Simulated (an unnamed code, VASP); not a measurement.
**Al2O3 in VASP and in the unnamed code**

```
Al O
1.0
     2.38690    1.37808    4.33820
    -2.38690    1.37808    4.33820
     0.00000   -2.75615    4.33820
Al O
4 6
Direct
  0.35208 0.35208 0.35208
  0.14792 0.14792 0.14792
  0.64792 0.64792 0.64792
  0.85208 0.85208 0.85208
  0.55586 0.94414 0.25000
  0.25000 0.55586 0.94414
  0.94414 0.25000 0.55586
  0.44414 0.05586 0.75000
  0.75000 0.44414 0.05586
  0.05586 0.75000 0.44414
```

Alike in both runs: task relaxation of cell and atoms; functional PBEsol; k mesh 6 × 6 × 6; no spin polarisation.

|  | VASP | unnamed code |
| --- | --- | --- |
| version | VASP 6.6.1 | unnamed code |
| potentials or method | VASP PAW PBE potentials, release 64 (Al, O) | scalar-relativistic, plane waves, PAW |
| plane-wave cutoff (eV) | 600 | 420 |
| occupations | gaussian, width 0.01 eV | fixed |
| valence electrons in the cell | 48 | 48 |

|  | VASP | unnamed code | unnamed code less VASP |
| --- | --- | --- | --- |
| gap on the k mesh at the Fermi level, each at its own relaxed structure (eV) | 6.05 | 6.03 | -0.021 |
| relaxed volume (Å³/atom) | 8.55 | 8.56 | +0.008 |
| relaxed length of the cell vector where the two differ most in proportion (Å) | 5.137 | 5.140 | +0.0022 |

VASP's potentials were made for PBE, not for PBEsol.

Cost of the runs:

- unnamed code: 5.4 s of wall time on 2 threads of an Intel Xeon Platinum 8488C (Sapphire Rapids), started by `dft run input.yaml --threads 2 --pin off --max-ram 7168MiB --backend cpu --events-out ev --progress --plain --runs-dir out`.

Each time is that of a single run on a host shared with other jobs, which can slow it. The unnamed code's time covers its whole relaxation, of 2 steps. The unnamed code was a development build.
